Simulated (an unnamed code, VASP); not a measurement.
One calculation of LuCrF4, two programs

Contents of INCAR:

```
ALGO = Normal
EDIFF = 1E-6
ENCUT = 520
GGA = PE
ISIF = 2
ISMEAR = -1
LASPH = True
LCHARG = False
LREAL = False
LWAVE = False
NBANDS = 77
NELM = 100
PREC = Accurate
SIGMA = 0.1
```

KPOINTS

```
k-points
0
Gamma
  4 4 4
```

POSCAR

```
LuCrF4
1.0
   -3.6896500000      3.6293500000      3.2253320000
    3.7103240000     -3.6439090000      3.2652820000
    3.6686870000      3.6229460000     -3.2418400000
Lu F Cr
2 8 2
Direct
    0.9975470000      0.9949280000      0.0019030000
    0.7474200000      0.2477900000      0.4996400000
    0.5093620000      0.3349830000      0.1801320000
    0.0783200000      0.3982770000      0.3206890000
    0.1522540000      0.3332790000      0.8210960000
    0.0862400000      0.7631230000      0.6827070000
    0.2419800000      0.9210690000      0.3285260000
    0.6746520000      0.4935630000      0.8187260000
    0.5995280000      0.9184170000      0.6756910000
    0.6652150000      0.8460640000      0.1770000000
    0.4949140000      0.4986920000      0.9996460000
    0.2528200000      0.7561460000      0.5036010000
```

Input for the unnamed code:

```yaml
crystal:
  lattice:
    - [-3.68965, 3.62935, 3.225332]
    - [3.710324, -3.643909, 3.265282]
    - [3.668687, 3.622946, -3.24184]
  atoms:
    - { symbol: Lu, position: [0.997547, 0.994928, 0.001903] }
    - { symbol: Lu, position: [0.74742, 0.24779, 0.49964] }
    - { symbol: F, position: [0.509362, 0.334983, 0.180132] }
    - { symbol: F, position: [0.07832, 0.398277, 0.320689] }
    - { symbol: F, position: [0.152254, 0.333279, 0.821096] }
    - { symbol: F, position: [0.08624, 0.763123, 0.682707] }
    - { symbol: F, position: [0.24198, 0.921069, 0.328526] }
    - { symbol: F, position: [0.674652, 0.493563, 0.818726] }
    - { symbol: F, position: [0.599528, 0.918417, 0.675691] }
    - { symbol: F, position: [0.665215, 0.846064, 0.177] }
    - { symbol: Cr, position: [0.494914, 0.498692, 0.999646] }
    - { symbol: Cr, position: [0.25282, 0.756146, 0.503601] }
kpoints:
  mp_grid: { grid: [4, 4, 4], shift: [0.0, 0.0, 0.0] }
magnetization:
  spin_polarized: false
scf:
  occupations: { method: fermi_dirac }
  lower_state_search: "off"
  max_iter: 200
hamiltonian:
  pseudopotentials: { kind: paw }
  xc: pbe
basis:
  ecutwfc: 420
  fft_grid_basis: typed
output:
  forces: true
  stress: true
  eigenvalues: true
  bader: true
  populations: true
  elf: true
  write_potential: true
  volumetric_format: npy
  dos:
    e_range: [-12, 8]
    de: 0.05
    projected: { site_lists: { Cr: [Cr], F: [F], Lu: [Lu] } }
checkpoint:
  read: saved_state
```

Alike in both runs: task single point; functional PBE; k mesh 4 × 4 × 4; no spin polarisation.

|  | VASP | unnamed code |
| --- | --- | --- |
| version | VASP 6.6.1 | unnamed code |
| potentials or method | VASP PAW PBE potentials, release 64 (Lu, F, Cr_pv), cutoff 520 eV | PAW plane waves |
| occupations | fermi-dirac, width 0.1 eV | fermi-dirac |
| valence electrons in the cell | 130 | 134 |

VASP gave:

- pressure (GPa): 24.1
- traceless stress, the component that is largest in VASP (GPa): 10.01
- rms of the force components (eV/Å): 3.133

Task: Which values does the unnamed code return?

Result: Pressure (GPa): 23.1; traceless stress, the component that is largest in VASP (GPa): 9.58; rms of the force components (eV/Å): 2.990.

Atom by atom the forces differ by 0.144 eV/Å (rms over components). VASP's potentials hold 130 valence electrons a cell and the unnamed code's 134, so a difference there can come from the potentials and not from the codes.

Spin-orbit coupling is off throughout.
